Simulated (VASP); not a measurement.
# Si2Mo: single point with BLYP

The system is Si2Mo.

```
Mo Si
1.0
    -1.63847    1.63847    3.98064
     1.63847   -1.63847    3.98064
     1.63847    1.63847   -3.98064
Mo Si
1 2
Direct
  0.00000 0.00000 0.00000
  0.66347 0.66347 0.00000
  0.33653 0.33653 0.00000
```

```json
{
 "Program": "VASP 6.6.1",
 "Task": "single point",
 "Functional": "BLYP",
 "Potentials or basis": "VASP PAW PBE potentials, release 64 (Mo_sv, Si)",
 "Cutoff": "520 eV",
 "k mesh": "12 × 12 × 12",
 "Occupations": "fermi-dirac, width 0.05 eV",
 "Spin": "no spin polarisation"
}
```

```yaml
Pressure: 0.8 GPa
Largest_force: 0.007 eV/Å
Band_gap_on_the_k_mesh: zero (bands 11 and 12 overlap by 0.83 eV)
```

Forces in eV/Å, atoms in the order of the input:
```
Mo   0.000  0.000  0.000
Si   0.000  0.000  0.007
Si   0.000  0.000 -0.007
```

Stress tensor (GPa, compression positive):
```
0.74 0.00 0.00
0.00 0.74 0.00
0.00 0.00 0.85
```

Levels at points of the mesh, in eV from the Fermi level:
| k point | band 8 | band 9 | band 10 | band 11 | band 12 | band 13 | band 14 | band 15 |
| --- | --- | --- | --- | --- | --- | --- | --- | --- |
| (0.00, 0.00, 0.00) | -2.63 | -2.41 | -2.41 | 0.29 | 2.79 | 3.27 | 3.27 | 3.88 |
| (0.50, 0.00, 0.00) | -4.14 | -2.44 | -2.25 | -0.40 | 2.04 | 3.01 | 3.57 | 4.06 |
| (0.50, 0.50, 0.00) | -5.11 | -4.09 | -2.70 | -1.05 | 2.07 | 2.46 | 3.05 | 3.32 |
| (0.50, 0.50, 0.50) | -1.87 | -0.51 | -0.51 | -0.45 | -0.45 | 0.41 | 4.30 | 4.60 |

Run time: 100 s on 1 thread of Intel(R) Xeon(R) Platinum 8488C (Sapphire Rapids) (shared host), peak memory 0.27 GiB.

Caveat: the PAW data sets were made with another functional, which shifts forces and pressure a little.
